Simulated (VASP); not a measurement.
# AlNi (P4/mmm) in VASP: notebook

The runs below take AlNi through single point, with PBE.

Everything below comes from runs of VASP 6.6.1. Logs are shortened: lines on timing, memory, paths and dates and some standing lists are left out, and cuts for length are marked.

## (1) The cell of the first run

It takes space group P4/mmm (No. 123, tetragonal). The conventional cell has a = 2.937 Å, b = 2.937 Å, c = 2.746 Å, α = 90.00°, β = 90.00°, γ = 90.00°. Al (site symmetry 4/mmm) has 8 Ni at 2.49 Å and 6 Al at 2.75 to 2.94 Å within 3.3 Å. Ni (site symmetry 4/mmm) has 8 Al at 2.49 Å and 6 Ni at 2.75 to 2.94 Å within 3.3 Å.

## (2) Single point, PBE

INCAR reads:

```
SYSTEM = AlNi
ALGO = Fast
EDIFF = 1E-6
ENCUT = 520
GGA = PE
ISIF = 2
ISMEAR = 0
LASPH = .TRUE.
LCHARG = .TRUE.
LELF = .TRUE.
LREAL = .FALSE.
LVHAR = .TRUE.
LWAVE = .FALSE.
NBANDS = 14
NELM = 80
PREC = Accurate
SIGMA = 0.15
```

KPOINTS reads:

```
k-points
0
G
  16 16 16
  0 0 0
```

POSCAR reads:

```
AlNi
1.0
    2.0766483773     -2.0766140125      0.0000000000
    2.0766483773      2.0766140125      0.0000000000
    0.0000000000      0.0000000000      2.7458000000
Al Ni
1 1
Direct
    0.0000000000      0.0000000000      0.0000000000
    0.5000000000      0.5000000000      0.5000000000
```

Potentials or basis: VASP PAW PBE potentials, release 64 (Al, Ni).

The run is started by

```bash
$ cat potpaw_PBE.64/Al/POTCAR potpaw_PBE.64/Ni/POTCAR > POTCAR
$ mpirun -np 1 vasp_std > vasp.out
```

OUTCAR:

```text
SYSTEM = AlNi
   EDIFF = 1E-6
   ENCUT = 520
   GGA = PE
   ISIF = 2
   ISMEAR = 0
   LASPH = .TRUE.
   LREAL = .FALSE.
   NELM = 80
   PREC = Accurate

 ion  position               nearest neighbor table
   1  0.000  0.000  0.000-   2 2.49   2 2.49   2 2.49   2 2.49   2 2.49   2 2.49   2 2.49   2 2.49

   2  0.500  0.500  0.500-   1 2.49   1 2.49   1 2.49   1 2.49   1 2.49   1 2.49   1 2.49   1 2.49

  LATTYP: Found a base centered orthorhombic cell.
 ALAT       =     4.1532280250
 B/A-ratio  =     1.0000165485
 C/A-ratio  =     0.6611243070

  Lattice vectors:

 A1 = (  -2.0766483773,  -2.0766140125,   0.0000000000)
 A2 = (   2.0766483773,  -2.0766140125,   0.0000000000)
 A3 = (   0.0000000000,   0.0000000000,   2.7458000000)

Analysis of symmetry for initial positions (statically):
=====================================================================
 Subroutine PRICEL returns:
 Original cell was already a primitive cell.

 Routine SETGRP: Setting up the symmetry group for a
 base centered orthorhombic supercell.

 Subroutine GETGRP returns: Found  8 space group operations
 (whereof  8 operations were pure point group operations)
 out of a pool of  8 trial point group operations.

The static configuration has the point symmetry D_2h.

Analysis of symmetry for dynamics (positions and initial velocities):
=====================================================================
 Subroutine PRICEL returns:
 Original cell was already a primitive cell.

 Routine SETGRP: Setting up the symmetry group for a
 base centered orthorhombic supercell.

 Subroutine GETGRP returns: Found  8 space group operations
 (whereof  8 operations were pure point group operations)
 out of a pool of  8 trial point group operations.

The dynamic configuration has the point symmetry D_2h.

 Subroutine INISYM returns: Found  8 space group operations
 (whereof  8 operations are pure point group operations),
 and found     1 'primitive' translations

----------------------------------------------------------------------------------------

                                     Primitive cell

  volume of cell :      23.6820

  direct lattice vectors                    reciprocal lattice vectors
     2.076648377 -2.076614012  0.000000000     0.240772586 -0.240776570  0.000000000
     2.076648377  2.076614012  0.000000000     0.240772586  0.240776570  0.000000000
     0.000000000  0.000000000  2.745800000     0.000000000  0.000000000  0.364192585

  length of vectors
     2.936800000  2.936800000  2.745800000     0.340506674  0.340506674  0.364192585

  position of ions in fractional coordinates (direct lattice)
     0.000000000  0.000000000  0.000000000
     0.500000000  0.500000000  0.500000000

  ion indices of the primitive-cell ions
   primitive index   ion index
                 1           1
                 2           2

----------------------------------------------------------------------------------------

 KPOINTS: k-points

Automatic generation of k-mesh.
 Grid dimensions read from file:
 generate k-points for:   16   16   16

 Generating k-lattice:

  Cartesian coordinates                     Fractional coordinates (reciprocal lattice)
     0.015048287 -0.015048536  0.000000000     0.062500000  0.000000000  0.000000000
     0.015048287  0.015048536  0.000000000     0.000000000  0.062500000  0.000000000
     0.000000000  0.000000000  0.022762037     0.000000000  0.000000000  0.062500000

  Length of vectors
     0.021281667  0.021281667  0.022762037

  Shift w.r.t. Gamma in fractional coordinates (k-lattice)
     0.000000000  0.000000000  0.000000000

 Subroutine IBZKPT returns following result:
 ===========================================

 Found    657 irreducible k-points:

 Following reciprocal coordinates:
            Coordinates               Weight
  0.000000  0.000000  0.000000      1.000000
  0.062500  0.000000  0.000000      4.000000
  0.125000  0.000000  0.000000      4.000000
  0.187500 -0.000000  0.000000      4.000000
  0.250000  0.000000  0.000000      4.000000
  0.312500  0.000000  0.000000      4.000000
[... 16 lines left out ...]
 -0.125000  0.062500  0.000000      4.000000
 -0.062500  0.062500  0.000000      2.000000
 [... further k-points ...]
   k-points           NKPTS =    657   k-points in BZ     NKDIM =    657   number of bands    NBANDS=     14
   number of dos      NEDOS =    301   number of ions     NIONS =      2
   total plane-waves  NPLWV =  11520
   dimension x,y,z NGX =    24 NGY =   24 NGZ =   20
   dimension x,y,z NGXF=    48 NGYF=   48 NGZF=   40
   ions per type =               1   1
   NGX,Y,Z   is equivalent  to a cutoff of  13.59, 13.59, 12.11 a.u.
   NGXF,Y,Z  is equivalent  to a cutoff of  27.17, 27.17, 24.22 a.u.
 SYSTEM =  AlNi
   PREC   = accura    normal or accurate (medium, high low for compatibility)
   ISTART =      0    job   : 0-new  1-cont  2-samecut
   ICHARG =      2    charge: 1-file 2-atom 10-const
   ISPIN  =      1    spin polarized calculation?
   LNONCOLLINEAR =      F non collinear calculations
   LSORBIT =      F    spin-orbit coupling
   LASPH  =      T    aspherical Exc in radial PAW
   ENCUT  =  520.0 eV  38.22 Ry    6.18 a.u.   5.46  5.46  5.11*2*pi/ulx,y,z
   NELM   =     80;   NELMIN=  2; NELMDL= -5     # of ELM steps
   EDIFF  = 0.1E-05   stopping-criterion for ELM
   LREAL  =      F    real-space projection
   EDIFFG = 0.1E-04   stopping-criterion for IOM
   NSW    =      0    number of steps for IOM
   IBRION =     -1    ionic relax: 0-MD 1-quasi-New 2-CG
   NFREE  =      0    steps in history (QN), initial steepest desc. (CG)
   ISIF   =      2    stress and relaxation
   ISYM   =      2    0-nonsym 1-usesym 2-fastsym
   POTIM  = 0.5000    time-step for ionic-motion
   TEBEG  =    0.0;   TEEND  =   0.0 temperature during run
   PSTRESS=    0.0 pullay stress
   NELECT =      13.0000    total number of electrons
   NUPDOWN=      -1.0000    fix difference up-down
   EMIN   =  10.00;   EMAX   =-10.00  energy-range for DOS
   EFERMI =   0.00;   METHOD = LEGACY
   ISMEAR =     0;   SIGMA  =   0.15  broadening in eV -4-tet -1-fermi 0-gaus
   EFERMI_NEDOS =   21; number of points for ismear=-14 and -15
   IALGO  =     68    algorithm
   IMIX   =      4    mixing-type and parameters
     AMIX     =   0.40;   BMIX     =  1.00
     AMIX_MAG =   1.60;   BMIX_MAG =  1.00
  volume/ion in A,a.u.               =      11.84        79.91
  Fermi-wavevector in a.u.,A,eV,Ry     =   1.340448  2.533080 24.446970  1.796802
  Thomas-Fermi vector in A             =   2.468760
   LORBIT       =      0    0 simple, 1 ext, 2 COOP (PROOUT), +10 PAW based schemes
   GGA     = PE    functional components
   LHFCALC =     F    Hartree Fock is set to
   AEXX    =    0.0000 exact exchange contribution
   IVDW    =     0    specifies the selected vdW correction
   LEPSILON=     F    determine dielectric tensor
   LRPA    =     F    only Hartree local field effects (RPA)
 non-spin polarized calculation
 RMM-DIIS sequential band-by-band and
 Gauss-broadening in eV      SIGMA  =   0.15
  energy-cutoff  :      520.00
  volume of cell :       23.68
 maximum number of plane-waves:       656
 NGX is ok and might be reduce to    24

 number of electron      13.0000007 magnetization

 Free energy of the ion-electron system (eV)
  ---------------------------------------------------
  ext. energy  EPLUGINS =         0.00000000
  ---------------------------------------------------
  free energy    TOTEN  =       -10.51661120 eV

  energy without entropy =      -10.50659873  energy(sigma->0) =      -10.51160496

 E-fermi :  10.1619     XC(G=0): -12.0947

 val. band max:       10.1497262001   @ k =   0.0000   0.0000   0.3750
 cond. band min:      10.1631875464   @ k =   0.0625   0.0000   0.3750
 fundamental gap:      0.0134613463
 Fermi energy:        10.1619040793

 k-point     1 :       0.0000    0.0000    0.0000
  band No.  band energies     occupation
      1      -1.0580      2.00000
      2       6.8504      2.00000
      3       6.8868      2.00000
      4       8.4695      2.00000
      5       8.6642      2.00000
      6       8.6642      2.00000
      7      14.9031      0.00000
      8      14.9032      0.00000
      9      17.3915      0.00000
     10      18.0270      0.00000
     11      18.3639      0.00000
     12      24.3023      0.00000
     13      30.1669      0.00000
     14      31.8008      0.00000

 k-point     2 :       0.0625    0.0000    0.0000
  band No.  band energies     occupation
      1      -0.9886      2.00000
      2       6.8442      2.00000
      3       6.8971      2.00000
      4       8.4366      2.00000
      5       8.6415      2.00000
      6       8.6669      2.00000
      7      14.2174      0.00000
      8      14.9996      0.00000
      9      17.4770      0.00000
     10      18.2103      0.00000
     11      18.8724      0.00000
     12      24.4716      0.00000
     13      29.2568      0.00000
     14      31.0706      0.00000

 k-point     3 :       0.1250    0.0000    0.0000
  band No.  band energies     occupation
      1      -0.7814      2.00000
      2       6.7989      2.00000
      3       6.9378      2.00000
      4       8.3460      2.00000
      5       8.5782      2.00000
      6       8.6746      2.00000
      7      12.9452      0.00000
      8      15.2809      0.00000
      9      17.7290      0.00000
     10      18.2427      0.00000
     11      20.0948      0.00000
     12      25.0234      0.00000
     13      27.7583      0.00000
     14      29.7476      0.00000

 k-point     4 :       0.1875   -0.0000    0.0000
  band No.  band energies     occupation
      1      -0.4385      2.00000
      2       6.6647      2.00000
      3       7.0044      2.00000
      4       8.2180      2.00000
      5       8.4864      2.00000
      6       8.6861      2.00000
      7      11.6801      0.00000
      8      15.7276      0.00000
      9      18.1359      0.00000
     10      18.2576      0.00000
     11      21.2446      0.00000
     12      26.0374      0.00000
     13      26.2445      0.00000
     14      28.2722      0.00000

 k-point     5 :       0.2500    0.0000    0.0000
  band No.  band energies     occupation
      1       0.0360      2.00000
      2       6.3567      2.00000
      3       7.0852      2.00000
      4       8.0772      2.00000
      5       8.3825      2.00000
      6       8.6998      2.00000
      7      10.6342      0.00001
      8      16.3162      0.00000
      9      18.2721      0.00000
     10      18.6824      0.00000
     11      22.1532      0.00000
[... 276 lines left out ...]
 k-point    22 :      -0.1875    0.0625    0.0000
  band No.  band energies     occupation
      1      -0.3706      2.00000
      2       6.6868      2.00000
      3       6.9993      2.00000
      4       8.1741      2.00000
      5       8.4893      2.00000
      6       8.6648      2.00000
      7      11.7466      0.00000
      8      14.9737      0.00000
      9      18.2190      0.00000
     10      18.9300      0.00000
     11      21.3840      0.00000
     12      25.4193      0.00000
     13      26.1990      0.00000
     14      28.3125      0.00000

 k-point    23 :      -0.1250    0.0625    0.0000
  band No.  band energies     occupation
      1      -0.7127      2.00000
      2       6.8136      2.00000
      3       6.9332      2.00000
      4       8.3065      2.00000
      5       8.5804      2.00000
      6       8.6531      2.00000
      7      13.0130      0.00000
      8      14.5795      0.00000
      9      17.8134      0.00000
     10      18.8954      0.00000
     11      20.1900      0.00000
     12      25.1694      0.00000
     13      26.9101      0.00000
     14      29.7454      0.00000

 k-point    24 :      -0.0625    0.0625    0.0000
  band No.  band energies     occupation
      1      -0.9194      2.00000
      2       6.8465      2.00000
      3       6.9004      2.00000
      4       8.4018      2.00000
      5       8.6401      2.00000
      6       8.6485      2.00000
      7      14.2040      0.00000
      8      14.4111      0.00000
      9      17.5622      0.00000
     10      18.8385      0.00000
     11      18.9514      0.00000
     12      24.6364      0.00000
     13      28.3669      0.00000
     14      31.0753      0.00000

 [... further k-points ...]
[... 5 lines left out ...]
  --------------------------------------------------------------------------------------
  -------------------------------------------------------------------------------------
  Total        0.2690875      0.2697164      1.2163548      0.0000000      0.0000000      0.0000000
  in kB       18.2048255     18.2473737     82.2911657      0.0000000      0.0000000      0.0000000
  external PRESSURE =      39.5811217 kB  Pullay stress =       0.0000000 kB

 VOLUME and BASIS-vectors are now :
 -----------------------------------------------------------------------------
  energy-cutoff  :      520.00
  volume of cell :       23.68
      direct lattice vectors                 reciprocal lattice vectors
     2.076648377 -2.076614012  0.000000000     0.240772586 -0.240776570  0.000000000
     2.076648377  2.076614012  0.000000000     0.240772586  0.240776570  0.000000000
     0.000000000  0.000000000  2.745800000     0.000000000  0.000000000  0.364192585

 POSITION                                       TOTAL-FORCE (eV/Angst)
 -----------------------------------------------------------------------------------
      0.00000      0.00000      0.00000         0.000000      0.000000      0.000000
      2.07665      0.00000      1.37290        -0.000000      0.000000      0.000000
 -----------------------------------------------------------------------------------
    total drift:                                0.000000     -0.000000     -0.000000

  FREE ENERGIE OF THE ION-ELECTRON SYSTEM (eV)
  ---------------------------------------------------
  free  energy   TOTEN  =       -10.5166111968 eV

  energy  without entropy=      -10.5065987258  energy(sigma->0) =      -10.51160496
```

Run time: 64 s. Hardware: 1 thread of Intel Xeon 6975P-C (Granite Rapids), shared host; peak memory 0.32 GiB.

Results:

| Quantity | Value |
| --- | --- |
| Free energy | -10.5166 eV |
| Pressure | 4.0 GPa |
| Band gap on the k mesh | zero (an odd number of electrons rules out a gap without spin polarisation) |

Levels at points of the mesh, in eV from the Fermi level:
| k point | band 5 | band 6 | band 7 | band 8 | band 9 | band 10 |
| --- | --- | --- | --- | --- | --- | --- |
| (0.00, 0.00, 0.00) | -1.50 | -1.50 | 4.74 | 4.74 | 7.23 | 7.87 |
| (0.50, 0.00, 0.00) | -2.03 | -1.43 | -0.83 | 8.15 | 9.23 | 10.09 |
| (0.50, 0.50, 0.00) | -1.92 | -1.92 | -1.13 | 1.07 | 2.11 | 13.57 |
| (0.00, 0.00, 0.50) | -2.41 | -1.56 | -0.33 | 8.32 | 9.51 | 9.51 |
| (0.50, 0.00, 0.50) | -2.25 | -2.16 | -1.01 | 1.75 | 2.70 | 11.87 |
| (0.50, 0.50, 0.50) | -0.93 | 1.97 | 1.97 | 2.10 | 3.79 | 4.00 |

Caveat: the stress differs along the axes, from 2 to 8 GPa.

## (3) Single point, PBE

This run uses another cell than the first one, of 12.01 Å³/atom.

INCAR reads:

```
SYSTEM = AlNi
ALGO     = Fast           ! electronic algorithm
EDIFF    = 1E-6           ! SCF threshold, eV
ENCUT    = 520            ! plane-wave cutoff, eV
GGA      = PE             ! functional
ISIF     = 2              ! what is computed and relaxed
ISMEAR   = 0              ! smearing method
LASPH    = .True.         ! aspherical terms in the spheres
LCHARG   = .False.        ! write CHGCAR
LREAL    = .False.        ! projectors in reciprocal space
LWAVE    = .False.        ! write WAVECAR
NBANDS   = 14             ! bands
NELM     = 60             ! most SCF steps
PREC     = Accurate       ! precision mode
SIGMA    = 0.15           ! smearing width, eV
```

KPOINTS reads:

```
k-points
0
Gamma
  16 16 16
  0 0 0
```

POSCAR reads:

```
AlNi
1.0
    2.0085534309     -2.0085201929      0.0000000000
    2.0085534309      2.0085201929      0.0000000000
    0.0000000000      0.0000000000      2.9778000000
Al Ni
1 1
Direct
    0.0000000000      0.0000000000      0.0000000000
    0.5000000000      0.5000000000      0.5000000000
```

Potentials or basis: VASP PAW PBE potentials, release 64 (Al, Ni).

The run is started by

```bash
$ cat potpaw_PBE.64/Al/POTCAR potpaw_PBE.64/Ni/POTCAR > POTCAR
$ mpirun -np 1 vasp_std > vasp.out
```

Run time: 70 s. Hardware: 1 thread of Intel Xeon 6975P-C (Granite Rapids), shared host; peak memory 0.33 GiB.

Results (log left out):

```
Free energy            : -10.5351 eV
Pressure               : 1.2 GPa
Band gap on the k mesh : zero (an odd number of electrons rules out a gap without spin polarisation)
```

Stress tensor (GPa, compression positive):
```
 2.26  0.00  0.00
 0.00  2.27  0.00
 0.00  0.00 -0.86
```

Levels at points of the mesh, in eV from the Fermi level:
```
           k point  band 3  band 4  band 5  band 6  band 7  band 8  band 9  band 10  band 11  band 12
(0.00, 0.00, 0.00)   -3.18   -1.56   -1.56   -1.44    4.40    6.05    6.05     7.82     8.30    13.77
(0.50, 0.00, 0.00)   -2.71   -2.40   -2.14   -1.46   -0.52    8.21    9.04    10.12    10.60    11.47
(0.50, 0.50, 0.00)   -2.66   -2.66   -2.18   -2.18   -0.93    1.77    2.73    11.50    14.46    14.46
(0.00, 0.00, 0.50)   -2.78   -2.14   -2.14   -1.38   -0.87    8.29   10.42    10.42    10.99    10.99
(0.50, 0.00, 0.50)   -3.08   -2.85   -2.01   -1.97   -1.05    1.36    2.31    12.63    15.21    15.63
(0.50, 0.50, 0.50)   -4.06   -1.04   -0.91    1.95    2.06    2.06    3.66     4.26     4.26     4.76
```

The gap in the log of VASP goes by the Fermi energy; the results here count the filled bands.